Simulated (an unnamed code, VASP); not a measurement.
Ge: VASP beside the unnamed code

```
Ge
1.0
     4.12021    0.00000    0.00000
     0.00000    5.82685    0.00000
     0.00000    0.00000    3.86259
Ge
4
Direct
  0.00000 0.00000 0.00000
  0.50000 0.25000 0.00000
  0.50000 0.50000 0.50000
  0.00000 0.75000 0.50000
```

Alike in both runs: task single point; functional LDA; k mesh 4 × 4 × 6; occupations gaussian, width 0.1 eV; no spin polarisation.

```csv
,VASP,unnamed code
version,VASP 6.6.1,unnamed code
potentials or method,"VASP PAW LDA potentials, release 64 (Ge_d)","scalar-relativistic, plane waves, PAW"
plane-wave cutoff (eV),500,420
valence electrons in the cell,56,56
```

|  | VASP | unnamed code | unnamed code less VASP |
| --- | --- | --- | --- |
| gap on the k mesh at the Fermi level (eV) | none | none | - |
| pressure (GPa) | -2.1 | -2.1 | -0.05 |
| traceless stress, the component that is largest in VASP (GPa) | 5.47 | 5.44 | -0.034 |
| rms of the force components (eV/Å) | 0.285 | 0.281 | -0.0044 |

The unnamed code warns that its potentials were made for another functional, while VASP's fit it. LDA's correlation is that of Perdew and Zunger in VASP and of Perdew and Wang (1992) in the unnamed code. Atom by atom the forces differ by 0.004 eV/Å (rms over components). A gap of «none» marks a metal or a gap that the smearing closes. The unnamed code's warnings: structure snapped to symmetry.

The k mesh is coarse, so the values compare programs but aren't converged.

Run times:

|  | VASP | unnamed code |
| --- | --- | --- |
| wall time | not given | 0.7 s |
| run on | 1 core | 4 threads |
| processor | virtual AMD Turin | AMD EPYC 9R45 (Zen 5) |
| launch command | `mpirun -np 1 vasp_std > vasp.out` | `dft run input.yaml --threads 4 --pin off --max-ram 10240MiB --backend cpu --events-out ev --progress --plain --runs-dir out` |

Each time is that of a single run on a shared host, so it is rough. A time includes anything else that the run computed. The unnamed code was a development build.
